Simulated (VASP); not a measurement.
A run of VASP 6.6.1 is set up as follows.

INCAR

```
ALGO     = Normal         # electronic algorithm
DIPOL    = 0.5 0.5 0.327
EDIFF    = 1E-7           # SCF threshold, eV
ENCUT    = 520            # plane-wave cutoff, eV
GGA      = PE             # functional
IDIPOL   = 3            
ISIF     = 2              # what is computed and relaxed
ISMEAR   = 0              # smearing method
LASPH    = True           # aspherical terms in the spheres
LCHARG   = False          # write CHGCAR
LDIPOL   = True         
LREAL    = False          # projectors in reciprocal space
LWAVE    = False          # write WAVECAR
NBANDS   = 30             # bands
NELM     = 60             # most SCF steps
PREC     = Accurate       # precision mode
SIGMA    = 0.1            # smearing width, eV
```

File KPOINTS:

```
k-points
0
Gamma
  6 6 1
```

POSCAR

```
Al12H
1.0
    5.7143028096      0.0000000000      0.0000000000
   -2.8571514048      4.9487313980      0.0000000000
    0.0000000000      0.0000000000     20.1016424997
Al H
12 1
Direct
    0.3333333333      0.1666666667      0.1989887145
    0.3333333333      0.6666666667      0.1989887145
    0.8333333333      0.1666666667      0.1989887145
    0.8333333333      0.6666666667      0.1989887145
    0.1666666667      0.3333333333      0.3134533090
    0.1666666667      0.8333333333      0.3134533090
    0.6666666667      0.3333333333      0.3134533090
    0.6666666667      0.8333333333      0.3134533090
    0.0000000000      0.0000000000      0.4279074459
    0.0000000000      0.5000000000      0.4279074459
    0.5000000000      0.0000000000      0.4279074459
    0.5000000000      0.5000000000      0.4279074459
    0.0833333333      0.3333333333      0.4866492262
```

Potentials or basis: VASP PAW PBE potentials, release 64 (Al, H).

Launch:

```sh
$ cat potpaw_PBE.64/Al/POTCAR potpaw_PBE.64/H/POTCAR > POTCAR
$ mpirun -np 1 vasp_std > vasp.out
```

Question: What does it give for the largest force?

Answer: 0.284 eV/Å.

Question: Estimate the band gap on the k mesh.

Answer: Zero (an odd number of electrons rules out a gap without spin polarisation).

Forces on the atoms (eV/Å):
```
Al   0.078 -0.015 -0.065
Al   0.029  0.089 -0.061
Al  -0.106 -0.065 -0.029
Al  -0.007 -0.015 -0.123
Al   0.029 -0.017  0.282
Al   0.022  0.057 -0.067
Al  -0.020  0.020 -0.026
Al   0.101 -0.051 -0.058
Al   0.045  0.015  0.157
Al  -0.142  0.194  0.096
Al  -0.236 -0.105 -0.111
Al   0.170  0.077  0.017
H    0.039 -0.186 -0.012
```

Cost: the PBE single point behind this (13 atoms in its input) took 6.5 min of wall time on one MPI rank of AMD EPYC 9R45 (Zen 5). The host was shared with other jobs.
